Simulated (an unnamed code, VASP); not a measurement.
Two plane-wave programs on Ba2Br

```
CELL_PARAMETERS angstrom
5.03032 0.00000 0.00000
0.00000 5.03032 0.00000
0.00000 0.00000 7.67527
ATOMIC_POSITIONS crystal
Ba 0.00000 0.00000 0.00000
Ba 0.50000 0.50000 0.00000
Ba 0.00000 0.50000 0.27000
Ba 0.50000 0.00000 0.73000
Br 0.00000 0.50000 0.70000
Br 0.50000 0.00000 0.30000
```

Alike in both runs: task single point; functional PBE; k mesh 4 × 4 × 4; occupations gaussian, width 0.1 eV; no spin polarisation.

|  | VASP | unnamed code |
| --- | --- | --- |
| version | VASP 6.6.1 | unnamed code |
| potentials or method | VASP PAW PBE potentials, release 64 (Ba_sv, Br) | scalar-relativistic, plane waves, PAW |
| plane-wave cutoff (eV) | 520 | 420 |
| valence electrons in the cell | 54 | 54 |

|  | VASP | unnamed code | unnamed code less VASP |
| --- | --- | --- | --- |
| gap on the k mesh at the Fermi level (eV) | none | none | - |
| pressure (GPa) | 7.2 | 5.9 | -1.33 |
| traceless stress, the component that is largest in VASP (GPa) | 1.54 | 1.62 | +0.079 |
| rms of the force components (eV/Å) | 0.742 | 0.669 | -0.0721 |

Atom by atom the forces differ by 0.073 eV/Å (rms over components). A gap of «none» marks a metal or a gap that the smearing closes.

Spin-orbit coupling is off throughout.

How long it took:

- unnamed code: 15 s of wall time on 1 thread of an Intel Xeon Platinum 8259CL (Skylake/Cascade Lake), started by `dft run input.yaml --threads 1 --pin off --max-ram 2560MiB --backend cpu --events-out ev --progress --plain --runs-dir out`.

Each time is that of a single run on a host shared with other jobs, which can slow it. A time includes anything else that the run computed. The unnamed code was a development build.
